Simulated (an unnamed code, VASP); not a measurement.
# One calculation of Si, two programs

Contents of INCAR:

```
SYSTEM = Si
  PREC = Accurate
  ENCUT = 400
  EDIFF = 1E-6
  ISMEAR = 0
  SIGMA = 0.05
  LREAL = .False.
  LASPH = .True.
  NELM = 120
  ALGO = Normal
  ISIF = 2
  LWAVE = .False.
  LCHARG = .True.
  LDIPOL = .True.
  IDIPOL = 3
  DIPOL = 0.5 0.5 0.500
  GGA = PS
  LELF = .True.
  LVHAR = .True.
  LVACPOTAV = .True.
  NBANDS = 36
  GGA_COMPAT = .False.
  NELMDL = -8
```

File KPOINTS:

```
Automatic mesh
0
Gamma
  13 10 1
  0 0 0
```

Contents of POSCAR:

```
Si
1.0
    3.8417168285      0.0000000000      0.0000000000
    0.0000000000      5.4330080417      0.0000000000
    0.0000000000      0.0000000000     24.6042920713
Si
12
Direct
    0.5000000000      0.0000000000      0.3048248646
    0.0000000000      0.2500000000      0.3048248646
    0.0000000000      0.5000000000      0.3828949188
    0.5000000000      0.7500000000      0.3828949188
    0.5000000000      0.0000000000      0.4609649729
    0.0000000000      0.2500000000      0.4609649729
    0.0000000000      0.5000000000      0.5390350271
    0.5000000000      0.7500000000      0.5390350271
    0.5000000000      0.0000000000      0.6171050812
    0.0000000000      0.2500000000      0.6171050812
    0.0000000000      0.5000000000      0.6951751354
    0.5000000000      0.7500000000      0.6951751354
```

Input for the unnamed code:

```yaml
crystal:
  lattice:
    - [3.8417168285, 0.0, 0.0]
    - [0.0, 5.4330080417, 0.0]
    - [0.0, 0.0, 24.6042920713]
  atoms:
    - { symbol: Si, position: [0.5, 0.0, 0.3048248646] }
    - { symbol: Si, position: [0.0, 0.25, 0.3048248646] }
    - { symbol: Si, position: [0.0, 0.5, 0.3828949188] }
    - { symbol: Si, position: [0.5, 0.75, 0.3828949188] }
    - { symbol: Si, position: [0.5, 0.0, 0.4609649729] }
    - { symbol: Si, position: [0.0, 0.25, 0.4609649729] }
    - { symbol: Si, position: [0.0, 0.5, 0.5390350271] }
    - { symbol: Si, position: [0.5, 0.75, 0.5390350271] }
    - { symbol: Si, position: [0.5, 0.0, 0.6171050812] }
    - { symbol: Si, position: [0.0, 0.25, 0.6171050812] }
    - { symbol: Si, position: [0.0, 0.5, 0.6951751354] }
    - { symbol: Si, position: [0.5, 0.75, 0.6951751354] }
basis:
  ecutwfc: 420
kpoints:
  mp_grid: { grid: [13, 10, 1] }
hamiltonian:
  xc: pbesol
scf:
  occupations: { method: gaussian, width: 0.05 }
output:
  forces: true
  stress: true
  eigenvalues: true
efield:
  axis: 3
  dipole_correction: true
  ramp_width: 0.04
```

Alike in both runs: task single point; functional PBEsol; k mesh 13 × 10 × 1; occupations gaussian, width 0.05 eV; no spin polarisation.

|  | VASP | unnamed code |
| --- | --- | --- |
| version | VASP 6.6.1 | unnamed code |
| potentials or method | VASP PAW PBE potentials, release 64 (Si) | scalar-relativistic, plane waves, PAW |
| plane-wave cutoff (eV) | 400 | 420 |
| valence electrons in the cell | 48 | 48 |

VASP gave:

| Quantity | Value |
| --- | --- |
| gap on the k mesh at the Fermi level (eV) | none |
| rms of the force components (eV/Å) | 0.210 |
| work function, face that differs most (eV) | 4.94 |

Problem. Which values does the unnamed code return?

Solution. gap on the k mesh at the Fermi level (eV): none; rms of the force components (eV/Å): 0.213; work function, face that differs most (eV): 4.93.

VASP's potentials were made for PBE, not for PBEsol. Atom by atom the forces differ by 0.004 eV/Å (rms over components). A gap of «none» marks a metal or a gap that the smearing closes.

Cost of the runs:

|  | unnamed code | VASP |
| --- | --- | --- |
| wall time | 72 s | not given |
| run on | 1 thread | 1 core |
| processor | Intel Xeon Platinum 8259CL (Skylake/Cascade Lake) | virtual AMD Turin |
| launch command | `dft run input.yaml --threads 1 --pin off --max-ram 2560MiB --backend cpu --events-out ev --progress --plain --runs-dir out` | `mpirun -np 1 vasp_std > vasp.out` |

Each run was timed once on a shared host, so it is rough. A time includes anything else that the run computed. The unnamed code was a development build. These times show the scale of the cost.
